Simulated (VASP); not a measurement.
# Fe (Im-3m) in VASP: further runs

Fe is run at these levels: PBE; tasks: single point.

Program: VASP 6.6.1. These are calculated values, not measurements. Logs are shortened: lines on timing, memory, paths and dates and some standing lists are left out, and cuts for length are marked.

## (1) The cell of the first run

The structure is cubic, space group Im-3m (No. 229). The conventional cell has a = 2.910 Å, b = 2.910 Å, c = 2.910 Å, α = 90.00°, β = 90.00°, γ = 90.00°. Within 3.3 Å of Fe (site symmetry m-3m) lie 14 Fe at 2.52 to 2.91 Å.

## (2) Single point, PBE, collinear spin, ferromagnetic start

Input file INCAR:

```
SYSTEM = Fe
PREC = Accurate
ENCUT = 600
EDIFF = 1E-6
ISMEAR = 0
SIGMA = 0.1
LREAL = .FALSE.
LASPH = .TRUE.
NELM = 200
ALGO = Normal
ISIF = 2
LWAVE = .FALSE.
LCHARG = .FALSE.
ISPIN = 2
MAGMOM = 0.53
LORBIT = 11
NUPDOWN = 0.53
LMAXMIX = 4
GGA = PE
NBANDS = 14
GGA_COMPAT = .FALSE.
```

Input file KPOINTS:

```
regular mesh
0
G
  13 13 13
  0 0 0
```

Input file POSCAR:

```
Fe
1.0
   -1.4550000000      1.4550000000      1.4550000000
    1.4550000000     -1.4550000000      1.4550000000
    1.4550000000      1.4550000000     -1.4550000000
Fe
1
Direct
    0.0000000000      0.0000000000      0.0000000000
```

Potentials or basis: VASP PAW PBE potentials, release 64 (Fe).

Command:

```sh
$ cat potpaw_PBE.64/Fe/POTCAR > POTCAR
$ mpirun -np 1 vasp_std > vasp.out
```

OUTCAR:

```text
SYSTEM = Fe
   PREC = Accurate
   ENCUT = 600
   EDIFF = 1E-6
   ISMEAR = 0
   LREAL = .FALSE.
   LASPH = .TRUE.
   NELM = 200
   ISIF = 2
   ISPIN = 2
   LORBIT = 11
   NUPDOWN = 0.53
   GGA = PE

 ion  position               nearest neighbor table
   1  0.000  0.000  0.000-

  LATTYP: Found a body centered cubic cell.
 ALAT       =     2.9100000000

  Lattice vectors:

 A1 = (  -1.4550000000,   1.4550000000,   1.4550000000)
 A2 = (   1.4550000000,  -1.4550000000,   1.4550000000)
 A3 = (   1.4550000000,   1.4550000000,  -1.4550000000)

Analysis of symmetry for initial positions (statically):
=====================================================================
 Subroutine PRICEL returns:
 Original cell was already a primitive cell.

 Routine SETGRP: Setting up the symmetry group for a
 body centered cubic supercell.

 Subroutine GETGRP returns: Found 48 space group operations
 (whereof 48 operations were pure point group operations)
 out of a pool of 48 trial point group operations.

The static configuration has the point symmetry O_h .

Analysis of symmetry for dynamics (positions and initial velocities):
=====================================================================
 Subroutine PRICEL returns:
 Original cell was already a primitive cell.

 Routine SETGRP: Setting up the symmetry group for a
 body centered cubic supercell.

 Subroutine GETGRP returns: Found 48 space group operations
 (whereof 48 operations were pure point group operations)
 out of a pool of 48 trial point group operations.

The dynamic configuration has the point symmetry O_h .

Analysis of structural, dynamic, and magnetic symmetry:
=====================================================================
 Subroutine PRICEL returns:
 Original cell was already a primitive cell.

 Routine SETGRP: Setting up the symmetry group for a
 body centered cubic supercell.

 Subroutine GETGRP returns: Found 48 space group operations
 (whereof 48 operations were pure point group operations)
 out of a pool of 48 trial point group operations.

The overall configuration has the point symmetry O_h .

 Subroutine INISYM returns: Found 48 space group operations
 (whereof 48 operations are pure point group operations),
 and found     1 'primitive' translations

----------------------------------------------------------------------------------------

                                     Primitive cell

  volume of cell :      12.3211

  direct lattice vectors                    reciprocal lattice vectors
    -1.455000000  1.455000000  1.455000000     0.000000000  0.343642612  0.343642612
     1.455000000 -1.455000000  1.455000000     0.343642612  0.000000000  0.343642612
     1.455000000  1.455000000 -1.455000000     0.343642612  0.343642612  0.000000000

  length of vectors
     2.520133925  2.520133925  2.520133925     0.485984042  0.485984042  0.485984042

  position of ions in fractional coordinates (direct lattice)
     0.000000000  0.000000000  0.000000000

  ion indices of the primitive-cell ions
   primitive index   ion index
                 1           1

----------------------------------------------------------------------------------------

 KPOINTS: regular mesh

Automatic generation of k-mesh.
 Grid dimensions read from file:
 generate k-points for:   13   13   13

 Generating k-lattice:

  Cartesian coordinates                     Fractional coordinates (reciprocal lattice)
     0.000000000  0.026434047  0.026434047     0.076923077  0.000000000  0.000000000
     0.026434047  0.000000000  0.026434047     0.000000000  0.076923077  0.000000000
     0.026434047  0.026434047  0.000000000     0.000000000  0.000000000  0.076923077

  Length of vectors
     0.037383388  0.037383388  0.037383388

  Shift w.r.t. Gamma in fractional coordinates (k-lattice)
     0.000000000  0.000000000  0.000000000

 Subroutine IBZKPT returns following result:
 ===========================================

 Found     84 irreducible k-points:

 Following reciprocal coordinates:
            Coordinates               Weight
  0.000000  0.000000  0.000000      1.000000
  0.076923  0.000000  0.000000     12.000000
  0.153846  0.000000  0.000000     12.000000
  0.230769  0.000000  0.000000     12.000000
  0.307692  0.000000  0.000000     12.000000
  0.384615  0.000000  0.000000     12.000000
[... 16 lines left out ...]
  0.153846  0.076923  0.076923     24.000000
  0.230769  0.076923  0.076923     24.000000
 [... further k-points ...]
   k-points           NKPTS =     84   k-points in BZ     NKDIM =     84   number of bands    NBANDS=     14
   number of dos      NEDOS =    301   number of ions     NIONS =      1
   total plane-waves  NPLWV =   8000
   dimension x,y,z NGX =    20 NGY =   20 NGZ =   20
   dimension x,y,z NGXF=    40 NGYF=   40 NGZF=   40
   ions per type =               1
   NGX,Y,Z   is equivalent  to a cutoff of  13.19, 13.19, 13.19 a.u.
   NGXF,Y,Z  is equivalent  to a cutoff of  26.39, 26.39, 26.39 a.u.
 SYSTEM =  Fe
   PREC   = accura    normal or accurate (medium, high low for compatibility)
   ISTART =      0    job   : 0-new  1-cont  2-samecut
   ICHARG =      2    charge: 1-file 2-atom 10-const
   ISPIN  =      2    spin polarized calculation?
   LNONCOLLINEAR =      F non collinear calculations
   LSORBIT =      F    spin-orbit coupling
   LASPH  =      T    aspherical Exc in radial PAW
   ENCUT  =  600.0 eV  44.10 Ry    6.64 a.u.   5.03  5.03  5.03*2*pi/ulx,y,z
   NELM   =    200;   NELMIN=  2; NELMDL= -5     # of ELM steps
   EDIFF  = 0.1E-05   stopping-criterion for ELM
   LREAL  =      F    real-space projection
[... 7 lines left out ...]
   TEBEG  =    0.0;   TEEND  =   0.0 temperature during run
   PSTRESS=    0.0 pullay stress
   NELECT =       8.0000    total number of electrons
   NUPDOWN=       0.5300    fix difference up-down
   EMIN   =  10.00;   EMAX   =-10.00  energy-range for DOS
   EFERMI =   0.00;   METHOD = LEGACY
   ISMEAR =     0;   SIGMA  =   0.10  broadening in eV -4-tet -1-fermi 0-gaus
   EFERMI_NEDOS =   21; number of points for ismear=-14 and -15
   IALGO  =     38    algorithm
   IMIX   =      4    mixing-type and parameters
     AMIX     =   0.40;   BMIX     =  1.00
     AMIX_MAG =   1.60;   BMIX_MAG =  1.00
  volume/ion in A,a.u.               =      12.32        83.15
  Fermi-wavevector in a.u.,A,eV,Ry     =   1.417605  2.678885 27.342313  2.009603
  Thomas-Fermi vector in A             =   2.538817
   LORBIT       =     11    0 simple, 1 ext, 2 COOP (PROOUT), +10 PAW based schemes
   GGA     = PE    functional components
   LHFCALC =     F    Hartree Fock is set to
   AEXX    =    0.0000 exact exchange contribution
   IVDW    =     0    specifies the selected vdW correction
   LEPSILON=     F    determine dielectric tensor
   LRPA    =     F    only Hartree local field effects (RPA)
 spin polarized calculation
 Gauss-broadening in eV      SIGMA  =   0.10
  energy-cutoff  :      600.00
  volume of cell :       12.32
 maximum number of plane-waves:       422
   NGX =  9   NGY =  9   NGZ =  9

 number of electron       7.9999994 magnetization       0.5300000

 Free energy of the ion-electron system (eV)
  ---------------------------------------------------
  ext. energy  EPLUGINS =         0.00000000
  ---------------------------------------------------
  free energy    TOTEN  =        -7.64757727 eV

  energy without entropy =       -7.62719962  energy(sigma->0) =       -7.63738845

 E-fermi :   5.3314     XC(G=0): -12.7041

 val. band max:        5.3300827099   @ k =   0.2308   0.0000   0.0000
 cond. band min:       4.7809801535   @ k =   0.2308   0.2308   0.0769
 fundamental gap:     -0.5491025565
 Fermi energy:         4.7743022008

 spin component 1

 k-point     1 :       0.0000    0.0000    0.0000
  band No.  band energies     occupation
      1      -2.8581      1.00000
      2       3.5368      1.00000
      3       3.5368      1.00000
      4       3.5368      1.00000
      5       4.5426      0.99947
      6       4.5426      0.99947
      7      29.2176      0.00000
      8      29.2176      0.00000
      9      29.2176      0.00000
     10      33.8282      0.00000
     11      33.8282      0.00000
     12      35.9719      0.00000
     13      35.9970      0.00000
     14      35.9970      0.00000
[... 375 lines left out ...]
 k-point    24 :       0.2308    0.0769    0.0769
  band No.  band energies     occupation
      1       0.5095      1.00000
      2       2.7554      1.00000
      3       3.0119      1.00000
      4       4.5310      0.99971
      5       4.6462      0.96499
      6       5.7034      0.00000
      7      17.8572      0.00000
      8      21.8001      0.00000
      9      23.4059      0.00000
     10      30.7872      0.00000
     11      34.4428      0.00000
     12      36.6730      0.00000
     13      38.4958      0.00000
     14      41.7357      0.00000

 [... further k-points ...]

 spin component 2

 k-point     1 :       0.0000    0.0000    0.0000
  band No.  band energies     occupation
      1      -2.9024      1.00000
      2       3.8028      1.00000
      3       3.8028      1.00000
      4       3.8028      1.00000
      5       5.6245      0.00002
      6       5.6245      0.00002
      7      29.0233      0.00000
      8      29.0233      0.00000
      9      29.0233      0.00000
     10      33.9144      0.00000
     11      33.9144      0.00000
     12      35.9302      0.00000
     13      35.9302      0.00000
     14      35.9308      0.00000
[... 375 lines left out ...]
 k-point    24 :       0.2308    0.0769    0.0769
  band No.  band energies     occupation
      1       0.5293      1.00000
      2       3.0014      1.00000
      3       3.3120      1.00000
      4       5.4415      0.05985
      5       5.7156      0.00000
      6       5.9887      0.00000
      7      17.9623      0.00000
      8      21.8254      0.00000
      9      23.4907      0.00000
     10      30.6626      0.00000
     11      34.5185      0.00000
     12      36.6769      0.00000
     13      38.4839      0.00000
     14      41.7547      0.00000

 [... further k-points ...]

------------------------ aborting loop because EDIFF is reached ----------------------------------------

  FORCE on cell =-STRESS in cart. coord.  units (eV):
  Direction    XX          YY          ZZ          XY          YZ          ZX
  --------------------------------------------------------------------------------------
  -------------------------------------------------------------------------------------
  Total       -2.1556467     -2.1556467     -2.1556467     -0.0000000      0.0000000     -0.0000000
  in kB     -280.3103865   -280.3103865   -280.3103865     -0.0000000      0.0000000     -0.0000000
  external PRESSURE =    -280.3103865 kB  Pullay stress =       0.0000000 kB

 VOLUME and BASIS-vectors are now :
 -----------------------------------------------------------------------------
  energy-cutoff  :      600.00
  volume of cell :       12.32
      direct lattice vectors                 reciprocal lattice vectors
    -1.455000000  1.455000000  1.455000000     0.000000000  0.343642612  0.343642612
     1.455000000 -1.455000000  1.455000000     0.343642612  0.000000000  0.343642612
     1.455000000  1.455000000 -1.455000000     0.343642612  0.343642612  0.000000000

 POSITION                                       TOTAL-FORCE (eV/Angst)
 -----------------------------------------------------------------------------------
      0.00000      0.00000      0.00000         0.000000      0.000000     -0.000000
 -----------------------------------------------------------------------------------
    total drift:                                0.000000     -0.000000      0.000000

  FREE ENERGIE OF THE ION-ELECTRON SYSTEM (eV)
  ---------------------------------------------------
  free  energy   TOTEN  =        -7.6475772749 eV

  energy  without entropy=       -7.6271996233  energy(sigma->0) =       -7.63738845

 total charge

# of ion       s       p       d       tot
------------------------------------------
    1        0.445   0.459   6.204   7.108

 magnetization (x)

# of ion       s       p       d       tot
------------------------------------------
    1       -0.008  -0.036   0.594   0.551
```

Run time: 27 s. Hardware: 1 thread of Intel Xeon 8481C, shared host; peak memory 0.15 GiB.

What came out:

```yaml
Free_energy: -7.6476 eV
Pressure: -28.0 GPa
Net_moment: 0.53 μB per cell
Site_moments: Fe +0.55 μB
Valence_electrons_inside_the_program's_atomic_spheres: Fe 7.11
```

Caveat: the cell stands under tension; the total moment is fixed, so each spin has its own Fermi level and the state may be an excited one.

## (3) Single point, PBE, collinear spin, ferromagnetic start

Input file INCAR:

```
PREC = Accurate
ENCUT = 600
EDIFF = 1E-6
ISMEAR = 0
SIGMA = 0.1
LREAL = False
LASPH = True
NELM = 200
ALGO = Normal
ISIF = 2
LWAVE = False
LCHARG = False
ISPIN = 2
MAGMOM = 4.24
LORBIT = 11
NUPDOWN = 4.24
LMAXMIX = 4
GGA = PE
NBANDS = 14
GGA_COMPAT = False
```

Input file KPOINTS:

```
regular mesh
0
Gamma
  13 13 13
```

POSCAR is that of step 2.

Potentials or basis: VASP PAW PBE potentials, release 64 (Fe).

Command:

```sh
$ cat potpaw_PBE.64/Fe/POTCAR > POTCAR
$ mpirun -np 1 vasp_std > vasp.out
```

OUTCAR:

```text
PREC = Accurate
   ENCUT = 600
   EDIFF = 1E-6
   ISMEAR = 0
   LREAL = False
   LASPH = True
   NELM = 200
   ISIF = 2
   ISPIN = 2
   LORBIT = 11
   NUPDOWN = 4.24
   GGA = PE

 ion  position               nearest neighbor table
   1  0.000  0.000  0.000-

  LATTYP: Found a body centered cubic cell.
 ALAT       =     2.9100000000

  Lattice vectors:

 A1 = (  -1.4550000000,   1.4550000000,   1.4550000000)
 A2 = (   1.4550000000,  -1.4550000000,   1.4550000000)
 A3 = (   1.4550000000,   1.4550000000,  -1.4550000000)

Analysis of symmetry for initial positions (statically):
=====================================================================
 Subroutine PRICEL returns:
 Original cell was already a primitive cell.

 Routine SETGRP: Setting up the symmetry group for a
 body centered cubic supercell.

 Subroutine GETGRP returns: Found 48 space group operations
 (whereof 48 operations were pure point group operations)
 out of a pool of 48 trial point group operations.

The static configuration has the point symmetry O_h .
[... 604 lines left out ...]
      9      29.8005      0.00000
     10      34.6584      0.00000
     11      34.6584      0.00000
     12      37.2243      0.00000
     13      37.3934      0.00000
     14      37.3934      0.00000
[... 379 lines left out ...]
      3       4.7977      0.09244
      4       6.9103      0.00000
      5       7.1346      0.00000
      6       7.7291      0.00000
      7      19.0798      0.00000
      8      22.7800      0.00000
      9      24.6131      0.00000
     10      31.5647      0.00000
     11      35.5676      0.00000
     12      37.5612      0.00000
     13      39.4351      0.00000
     14      42.8063      0.00000

 [... further k-points ...]

------------------------ aborting loop because EDIFF is reached ----------------------------------------

  FORCE on cell =-STRESS in cart. coord.  units (eV):
  Direction    XX          YY          ZZ          XY          YZ          ZX
  --------------------------------------------------------------------------------------
  -------------------------------------------------------------------------------------
  Total        4.3706277      4.3706277      4.3706277     -0.0000000     -0.0000000      0.0000000
  in kB      568.3363347    568.3363347    568.3363347     -0.0000000     -0.0000000      0.0000000
  external PRESSURE =     568.3363347 kB  Pullay stress =       0.0000000 kB

 VOLUME and BASIS-vectors are now :
 -----------------------------------------------------------------------------
  energy-cutoff  :      600.00
  volume of cell :       12.32
      direct lattice vectors                 reciprocal lattice vectors
    -1.455000000  1.455000000  1.455000000     0.000000000  0.343642612  0.343642612
     1.455000000 -1.455000000  1.455000000     0.343642612  0.000000000  0.343642612
     1.455000000  1.455000000 -1.455000000     0.343642612  0.343642612  0.000000000

 POSITION                                       TOTAL-FORCE (eV/Angst)
 -----------------------------------------------------------------------------------
      0.00000      0.00000      0.00000         0.000000     -0.000000     -0.000000
 -----------------------------------------------------------------------------------
    total drift:                                0.000000     -0.000000      0.000000

  FREE ENERGIE OF THE ION-ELECTRON SYSTEM (eV)
  ---------------------------------------------------
  free  energy   TOTEN  =        -5.4735873512 eV

  energy  without entropy=       -5.4660964536  energy(sigma->0) =       -5.46984190

 total charge

# of ion       s       p       d       tot
------------------------------------------
    1        0.541   0.611   5.918   7.070

 magnetization (x)

# of ion       s       p       d       tot
------------------------------------------
    1        0.092   0.274   3.621   3.988
```

Run time: 41 s. Hardware: 1 thread of Intel Xeon (Emerald Rapids), shared host; peak memory 0.15 GiB.

Results:

* Free energy: -5.4736 eV
* Pressure: 56.8 GPa
* Net moment: 4.24 μB per cell
* Site moments: Fe +3.99 μB
* Valence electrons inside the program's atomic spheres: Fe 7.07

Caveat: the cell stands under pressure; the total moment is fixed, so each spin has its own Fermi level and the state may be an excited one.
